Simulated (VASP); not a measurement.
Input of a VASP 6.6.1 run:

File INCAR:

```
ALGO     = Normal         # electronic algorithm
EDIFF    = 1E-8           # SCF threshold, eV
ENCUT    = 520            # plane-wave cutoff, eV
GGA_COMPAT= False        
ISIF     = 2              # what is computed and relaxed
ISMEAR   = -1             # smearing method
LASPH    = True           # aspherical terms in the spheres
LCHARG   = False          # write CHGCAR
LEFG     = True         
LREAL    = False          # projectors in reciprocal space
LWAVE    = False          # write WAVECAR
NBANDS   = 7              # bands
NELM     = 120            # most SCF steps
PREC     = Accurate       # precision mode
SIGMA    = 0.03           # smearing width, eV
```

The input KPOINTS:

```
k-points
0
Gamma
  16 16 16
```

Contents of POSCAR:

```
Mg
1.0
    0.0000000000      2.3115836800      2.2442560000
    2.3115836800      0.0000000000      2.2442560000
    2.3115836800      2.3115836800      0.0000000000
Mg
1
Direct
    0.0000000000      0.0000000000      0.0000000000
```

Potentials or basis: VASP PAW LDA potentials, release 64 (Mg).

Launch:

```console
$ cat potpaw_LDA.64/Mg/POTCAR > POTCAR
$ mpirun -np 1 vasp_std > vasp.out
```

Problem. Predict the band gap on the k mesh.

Solution. Zero (bands 1 and 2 overlap by 2.70 eV).

Problem. What does it give for the pressure?

Solution. -3.4 GPa.

Stress tensor (GPa, compression positive):
```
-3.38  0.00  0.00
 0.00 -3.38  0.00
 0.00  0.00 -3.46
```

Caveat: the cell differs from its parent crystal (equal xx and yy strain of +3 %); the cell stands under tension; without QUAD_EFG the Cq values of the log hold for a quadrupole moment of 1 mb, not for the nuclei.

Run time: the VASP run behind this took 19 s of wall time on one MPI rank of Intel Xeon 8481C. The host was shared with other jobs.
